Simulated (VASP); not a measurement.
Here is a VASP 6.6.1 calculation.

The input INCAR:

```
SYSTEM = LiV
PREC = Accurate
ENCUT = 750
EDIFF = 1E-7
ISMEAR = 0
SIGMA = 0.05
LREAL = .FALSE.
LASPH = .TRUE.
NELM = 200
ALGO = Normal
ISIF = 3
LWAVE = .FALSE.
LCHARG = .FALSE.
ISPIN = 2
MAGMOM = 1.5 0
LORBIT = 11
LMAXMIX = 4
GGA = PS
IBRION = 2
NSW = 80
EDIFFG = -0.03
GGA_COMPAT = .FALSE.
NELMIN = 4
```

KPOINTS

```
Automatic mesh
0
G
  7 7 7
  0 0 0
```

POSCAR

```
LiV
1.0
    3.2700000000      0.0000000000      0.0000000000
    0.0000000000      3.2700000000      0.0000000000
    0.0000000000      0.0000000000      3.2700000000
V Li
1 1
Direct
    0.0000000000      0.0000000000      0.0000000000
    0.5000000000      0.5000000000      0.5000000000
```

Potentials or basis: VASP PAW PBE potentials, release 64 (V_sv, Li_sv).

Command:

```console
$ cat potpaw_PBE.64/V_sv/POTCAR potpaw_PBE.64/Li_sv/POTCAR > POTCAR
$ mpirun -np 1 vasp_std > vasp.out
```

**Question.** What does it give for the relaxed cell?

**Answer.** a = 2.935 Å, b = 2.935 Å, c = 2.935 Å, α = 90.00°, β = 90.00°, γ = 90.00°.

**Question.** Estimate the band gap on the k mesh.

**Answer.** Zero (filled and empty bands overlap).

**Question.** Predict the relaxed volume.

**Answer.** 12.64 Å³/atom.

Step by step:
| step | energy change (eV) | largest force (eV/Å) | pressure (GPa) | volume (Å³) |
| --- | --- | --- | --- | --- |
| 1 | 0.0000 | 0.0000 | -14.25 | 34.97 |
| 2 | -0.5114 | 0.0000 | -6.25 | 27.67 |
| 3 | -0.5603 | 0.0000 | -0.96 | 25.61 |
| 4 | -0.5612 | 0.0000 | 0.11 | 25.28 |

Caveat: the volume moved by over 15 % at a fixed basis, so the end points are rough; the moments typed at the start vanished in this run; the PAW data sets were made with another functional, which shifts forces and pressure a little.

Cost: the PBEsol cell relaxation behind this (2 atoms in its input) took 1.9 min of wall time on one MPI rank of Intel Xeon (Emerald Rapids). The host was shared with other jobs.
